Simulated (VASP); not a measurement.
Hg, 1 atom in the cell. The structure is monoclinic, space group C2/m (No. 12). Conventional cell: a = 4.249 Å, b = 5.345 Å, c = 3.583 Å, α = 90.00°, β = 126.18°, γ = 90.00°. Within 4.5 Å of Hg (site symmetry 2/m) lie 14 Hg at 3.41 to 4.25 Å. 

| Property | Result |
| --- | --- |
| Program | VASP 6.6.1 |
| Task | single point |
| Functional | PBEsol |
| Dispersion | D3(BJ) |
| Potentials or basis | VASP PAW PBE potentials, release 64 (Hg) |
| Cutoff | 500 eV |
| k mesh | 11 × 11 × 11 |
| Occupations | methfessel-paxton, width 0.1 eV |
| Spin | no spin polarisation |
| Dipole correction | no |
| Further INCAR settings | ALGO = Normal; EDIFF = 1e-06; NBANDS = 12 |

Potentials or basis: VASP PAW PBE potentials, release 64 (Hg).

Launch:

```console
$ cat potpaw_PBE.64/Hg/POTCAR > POTCAR
$ mpirun -np 1 vasp_std > vasp.out
```

Hardware: 1 thread of Intel Xeon 8481C, on a shared host.

Q: How long does it take, and how much memory?

A: It took 78 s on 1 thread of Intel Xeon 8481C, with other jobs on the host, peak memory 0.27 GiB. Counts: scf iterations 11, k points 366.
